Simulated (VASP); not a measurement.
# AlSn (P-6m2) in VASP: further runs, part 2 of 2

VASP 6.6.1. The steps go on from the part before.

### 4 Elastic constants, PBEsol

The input, INCAR:

```
SYSTEM = AlSn
PREC = Accurate ; ENCUT = 600
EDIFF = 1E-8 ; ISMEAR = -1
SIGMA = 0.05 ; LREAL = .FALSE.
LASPH = .TRUE. ; NELM = 80
ALGO = Normal ; ISIF = 3
LWAVE = .FALSE. ; LCHARG = .TRUE.
GGA = PS ; NBANDS = 16
IBRION = 6 ; NFREE = 2
POTIM = 0.015 ; NSW = 1
```

The input, KPOINTS:

```
regular mesh
0
G
  5 5 6
  0 0 0
```

The input, POSCAR:

```
AlSn
1.0
    4.1981056157      0.0000000000      0.0000000000
   -2.0990528078      3.6356661109      0.0000000000
    0.0000000000      0.0000000000      3.3068470000
Sn Al
1 1
Direct
    0.3333333333      0.6666666667      0.5000000000
    0.0000000000      0.0000000000      0.0000000000
```

Potentials or basis: VASP PAW PBE potentials, release 64 (Sn_d, Al).

Run with:

```
$ cat potpaw_PBE.64/Sn_d/POTCAR potpaw_PBE.64/Al/POTCAR > POTCAR
$ mpirun -np 1 vasp_std > vasp.out
```

OUTCAR:

```text
SYSTEM = AlSn
   PREC = Accurate
   ENCUT = 600
   EDIFF = 1E-8
   ISMEAR = -1
   LREAL = .FALSE.
   LASPH = .TRUE.
   NELM = 80
   ISIF = 3
   GGA = PS
   IBRION = 6
   NFREE = 2
   POTIM = 0.015
   NSW = 1

 ion  position               nearest neighbor table
   1  0.333  0.667  0.500-   2 2.93   2 2.93   2 2.93   2 2.93   2 2.93   2 2.93
   2  0.000  0.000  0.000-   1 2.93   1 2.93   1 2.93   1 2.93   1 2.93   1 2.93

  LATTYP: Found a hexagonal cell.
 ALAT       =     4.1981056157
 C/A-ratio  =     0.7876998110

  Lattice vectors:

 A1 = (   4.1981056157,   0.0000000000,   0.0000000000)
 A2 = (  -2.0990528078,   3.6356661109,   0.0000000000)
 A3 = (   0.0000000000,   0.0000000000,   3.3068470000)

Analysis of symmetry for initial positions (statically):
=====================================================================
 Subroutine PRICEL returns:
 Original cell was already a primitive cell.

 Routine SETGRP: Setting up the symmetry group for a
 hexagonal supercell.

 Subroutine GETGRP returns: Found 12 space group operations
 (whereof 12 operations were pure point group operations)
 out of a pool of 24 trial point group operations.

The static configuration has the point symmetry D_3h.

Analysis of symmetry for dynamics (positions and initial velocities):
=====================================================================
 Subroutine PRICEL returns:
 Original cell was already a primitive cell.

 Routine SETGRP: Setting up the symmetry group for a
 hexagonal supercell.

 Subroutine GETGRP returns: Found 12 space group operations
 (whereof 12 operations were pure point group operations)
 out of a pool of 24 trial point group operations.

The dynamic configuration has the point symmetry D_3h.

 Subroutine INISYM returns: Found 12 space group operations
 (whereof 12 operations are pure point group operations),
 and found     1 'primitive' translations

----------------------------------------------------------------------------------------

                                     Primitive cell

  volume of cell :      50.4721

  direct lattice vectors                    reciprocal lattice vectors
     4.198105616  0.000000000  0.000000000     0.238202678  0.137526380  0.000000000
    -2.099052808  3.635666111  0.000000000     0.000000000  0.275052760  0.000000000
     0.000000000  0.000000000  3.306847000     0.000000000  0.000000000  0.302402863

  length of vectors
     4.198105616  4.198105616  3.306847000     0.275052760  0.275052760  0.302402863

[... 126 lines left out ...]
------------------------ aborting loop because EDIFF is reached ----------------------------------------

  FORCE on cell =-STRESS in cart. coord.  units (eV):
  Direction    XX          YY          ZZ          XY          YZ          ZX
  --------------------------------------------------------------------------------------
  -------------------------------------------------------------------------------------
  Total       -0.5474511     -0.5474511     -0.8186378     -0.0000000     -0.0000000      0.0000000
  in kB      -17.3781880    -17.3781880    -25.9866882     -0.0000000     -0.0000000      0.0000000
  external PRESSURE =     -20.2476880 kB  Pullay stress =       0.0000000 kB
[... 89 lines left out ...]
  FREE ENERGIE OF THE ION-ELECTRON SYSTEM (eV)
  ---------------------------------------------------
  free  energy   TOTEN  =        -7.8941444539 eV

  energy  without entropy=       -7.8866520266  energy(sigma->0) =       -7.89039824

[... ionic steps 4 to 18 ...]

--------------------------------------- Ionic step       19  -------------------------------------------

 number of electron      17.0000000 magnetization

------------------------ aborting loop because EDIFF is reached ----------------------------------------
[... 67 lines left out ...]
--------------------------------------- Ionic step       21  -------------------------------------------

 number of electron      17.0000000 magnetization

 Free energy of the ion-electron system (eV)
  ---------------------------------------------------
  ext. energy  EPLUGINS =         0.00000000
  ---------------------------------------------------
  free energy    TOTEN  =        -7.88833628 eV

  energy without entropy =       -7.87935414  energy(sigma->0) =       -7.88384521

 E-fermi :   6.3322     XC(G=0):  -9.6832

 val. band max:        6.2682712718   @ k =   0.2000   0.0000   0.5000
 cond. band min:       6.5039725666   @ k =   0.0000   0.0000   0.1667
 fundamental gap:      0.2357012949
 Fermi energy:         6.3322425141

 k-point     1 :       0.0000    0.0000    0.0000
  band No.  band energies     occupation
      1     -14.9762      2.00000
      2     -14.8404      2.00000
      3     -14.8404      2.00000
      4     -14.8367      2.00000
      5     -14.8367      2.00000
      6      -4.1519      2.00000
[... 474 lines left out ...]
  FREE ENERGIE OF THE ION-ELECTRON SYSTEM (eV)
  ---------------------------------------------------
  free  energy   TOTEN  =        -7.8883362774 eV

  energy  without entropy=       -7.8793541442  energy(sigma->0) =       -7.88384521

 INTERNAL STRAIN TENSORS FROM STRAINED CELLS
 ============================================

 INTERNAL STRAIN TENSOR FOR ION    1 for displacements in x,y,z  (eV/Angst):
          X           Y           Z          XY          YZ          ZX
  --------------------------------------------------------------------------------
  x     0.00000    -0.00000    -0.00000     3.83901    -0.00000    -0.00000
  y     4.03060    -3.98081    -0.00000    -0.00020    -0.00006    -0.00001
  z     0.00000     0.00000     0.00000     0.00000     0.00074     0.00000

 INTERNAL STRAIN TENSORS FROM DISPLACED ATOMS
 ============================================

 INTERNAL STRAIN TENSOR FOR ION    1 for displacements in x,y,z  (eV/Angst):
          X           Y           Z          XY          YZ          ZX
  --------------------------------------------------------------------------------
  x     0.00000    -0.00000     0.00000     3.75084     0.00000     0.00000
  y     3.75084    -3.75084     0.00000    -0.00000     0.00000     0.00000
  z     0.00000     0.00000     0.00000     0.00000     0.00000     0.00000

 INTERNAL STRAIN TENSOR FOR ION    2 for displacements in x,y,z  (eV/Angst):
          X           Y           Z          XY          YZ          ZX
  --------------------------------------------------------------------------------
  x    -0.00000     0.00000     0.00000    -3.76069     0.00000     0.00000
  y    -3.76069     3.76069     0.00000     0.00000     0.00000     0.00000
  z     0.00000     0.00000     0.00000     0.00000     0.00000     0.00000

 Eigenvectors and eigenvalues of the dynamical matrix
 ----------------------------------------------------

   1 f  =    6.322854 THz    39.727661 2PiTHz  210.907693 cm-1    26.149209 meV
             X         Y         Z           dx          dy          dz
     -0.000000  2.423777  1.653423     0.408117    0.136617   -0.000000
      0.000000  0.000000  0.000000    -0.855964   -0.286534    0.000000
[... 21 lines left out ...]
   6 f/i=    0.007322 THz     0.046004 2PiTHz    0.244230 cm-1     0.030281 meV
             X         Y         Z           dx          dy          dz
     -0.000000  2.423777  1.653423     0.000000    0.000000   -0.901703
      0.000000  0.000000  0.000000     0.000000    0.000000   -0.432356

--------------------------------------------------------------------------------------------------------

 ELASTIC MODULI CONTR FROM IONIC RELAXATION (kBar)
 Direction    XX          YY          ZZ          XY          YZ          ZX
 --------------------------------------------------------------------------------
 XX        -124.5061    124.5061     -0.0000     -0.0000      0.0000      0.0000
 YY         124.5061   -124.5061      0.0000     -0.0000      0.0000     -0.0000
 ZZ          -0.0000      0.0000     -0.0000     -0.0000      0.0000      0.0000
 XY          -0.0000     -0.0000     -0.0000   -124.5061      0.0000      0.0000
 YZ           0.0000      0.0000      0.0000      0.0000      0.0000      0.0000
 ZX           0.0000     -0.0000      0.0000      0.0000      0.0000     -0.0000
 --------------------------------------------------------------------------------

 TOTAL ELASTIC MODULI (kBar)
 Direction    XX          YY          ZZ          XY          YZ          ZX
 --------------------------------------------------------------------------------
 XX         602.5665    235.6831    512.7313      0.0000     -0.0000      0.0000
 YY         235.6831    602.5665    512.7313      0.0000      0.0000     -0.0000
 ZZ         512.7313    512.7313    698.7830      0.0000     -0.0000     -0.0000
 XY           0.0000      0.0000      0.0000    183.4417      0.0000     -0.0000
 YZ          -0.0000     -0.0000     -0.0000      0.0000    102.3383      0.0000
 ZX           0.0000     -0.0000     -0.0000      0.0000      0.0000    102.3382
 --------------------------------------------------------------------------------
```

OSZICAR:

```text
N       E                     dE             d eps       ncg     rms          rms(c)
DAV:   1     0.103558167586E+03    0.10356E+03   -0.83452E+03   640   0.135E+03
DAV:   2     0.609207552011E+00   -0.10295E+03   -0.98663E+02   704   0.352E+02
[... 232 lines left out ...]
DAV:   1    -0.788826497918E+01    0.71290E-04   -0.61522E-02   848   0.978E-01    0.578E-02
DAV:   2    -0.788834598287E+01   -0.81004E-04   -0.13077E-03  1008   0.189E-01    0.295E-02
DAV:   3    -0.788833469797E+01    0.11285E-04   -0.71696E-05   952   0.504E-02    0.118E-02
DAV:   4    -0.788833612193E+01   -0.14240E-05   -0.69808E-06   912   0.159E-02    0.640E-03
DAV:   5    -0.788833627780E+01   -0.15587E-06   -0.32385E-07  1104   0.443E-03    0.484E-04
DAV:   6    -0.788833627742E+01    0.38335E-09   -0.16404E-08   856   0.834E-04
  21 F= -.78883363E+01 E0= -.78838452E+01  d E =-.898213E-02
```

It took 20 min on 1 thread of AMD EPYC 7R13, shared host; peak memory 0.23 GiB.

Results:

| Item | Value |
| --- | --- |
| Voigt bulk modulus | 47 GPa |
| Highest phonon frequency at Γ, LO-TO splitting left out | 211 cm⁻¹ |

Phonon frequencies in cm⁻¹ (negative: imaginary):
| q point | frequencies |
| --- | --- |
| (0.000, 0.000, 0.000) | 0 0 0 109 211 211 |

Elastic tensor in Voigt notation (GPa, in the Cartesian axes of the cell as first typed):
```
59 22 49  0  0  0
22 59 49  0  0  0
49 49 67  0  0  0
 0  0  0 10  0  0
 0  0  0  0 10  0
 0  0  0  0  0 18
```

Clamped-ion elastic tensor (GPa):
```
71  9 49  0  0  0
 9 71 49  0  0  0
49 49 67  0  0  0
 0  0  0 10  0  0
 0  0  0  0 10  0
 0  0  0  0  0 31
```

Note on the elastic constants: the pressures along x, y and z are −1.7, −1.7 and −2.6 GPa, from the first "in kB" line of OUTCAR. By the convention of its IBRION = 6 tables, VASP leaves the pressure out of the nine constants of the upper-left block (C11, C12, …, C33). The slopes of stress against strain, which give the moduli and decide stability, include it. So each of those nine had the mean of the pressures along its two axes added, and the others, such as C44, are unchanged. For a stress that isn't hydrostatic this is approximate, and the constants may still be off by about 0.86 GPa. That makes C11 59 GPa in place of 60, and the Voigt bulk modulus 47 GPa in place of 49. The table in the OUTCAR excerpt is as VASP printed it.

Caveat: the cell is under stress, which shifts elastic constants; the PAW data sets were made with another functional, which shifts forces and pressure a little; spin-orbit coupling is left out, which moves the levels of the heavy elements.

### 5 Elastic constants, PBEsol

The input, INCAR:

```
SYSTEM = AlSn
  ALGO = Normal
  EDIFF = 1E-8
  ENCUT = 600
  GGA = PS
  IBRION = 6
  ISIF = 3
  ISMEAR = -1
  LASPH = .TRUE.
  LCHARG = .TRUE.
  LREAL = .FALSE.
  LWAVE = .FALSE.
  NBANDS = 16
  NELM = 60
  NFREE = 2
  NSW = 1
  POTIM = 0.015
  PREC = Accurate
  SIGMA = 0.05
```

The input, KPOINTS:

```
k-points
0
G
  6 6 8
  0 0 0
```

POSCAR is that of step 4.

Run with:

```
$ cat potpaw_PBE.64/Sn_d/POTCAR potpaw_PBE.64/Al/POTCAR > POTCAR
$ mpirun -np 1 vasp_std > vasp.out
```

Run time: 6.1 min. Hardware: 1 thread of Intel Xeon 6975P-C (Granite Rapids), shared host; peak memory 0.34 GiB.

The run converged. Its results:

| Quantity | Value |
| --- | --- |
| Voigt bulk modulus | 48 GPa |
| Highest phonon frequency at Γ, LO-TO splitting left out | 208 cm⁻¹ |

Phonon frequencies in cm⁻¹ (negative: imaginary):
```
              q point        frequencies
(0.000, 0.000, 0.000)  0 0 0 155 208 208
```

Elastic tensor in Voigt notation (GPa, in the Cartesian axes of the cell as first typed):
```
 80  32  11   0   0   0
 32  80  11   0   0   0
 11  11 165   0   0   0
  0   0   0  31   0   0
  0   0   0   0  31   0
  0   0   0   0   0  24
```

Clamped-ion elastic tensor (GPa):
```
 92  20  11   0   0   0
 20  92  11   0   0   0
 11  11 165   0   0   0
  0   0   0  31   0   0
  0   0   0   0  31   0
  0   0   0   0   0  36
```

Note on the elastic constants: here the pressures along x, y and z are −2.0, −2.0 and −1.0 GPa, so each of the nine constants of the upper-left block (C11, C12, …, C33) had the mean of the pressures along its two axes added. For a stress that isn't hydrostatic this is approximate, and the constants may still be off by about 1 GPa. That makes C11 80 GPa in place of 82, and the Voigt bulk modulus 48 GPa in place of 50.

Caveat: the cell is under stress, which shifts elastic constants; the PAW data sets were made with another functional, which shifts forces and pressure a little; spin-orbit coupling is left out, which moves the levels of the heavy elements.
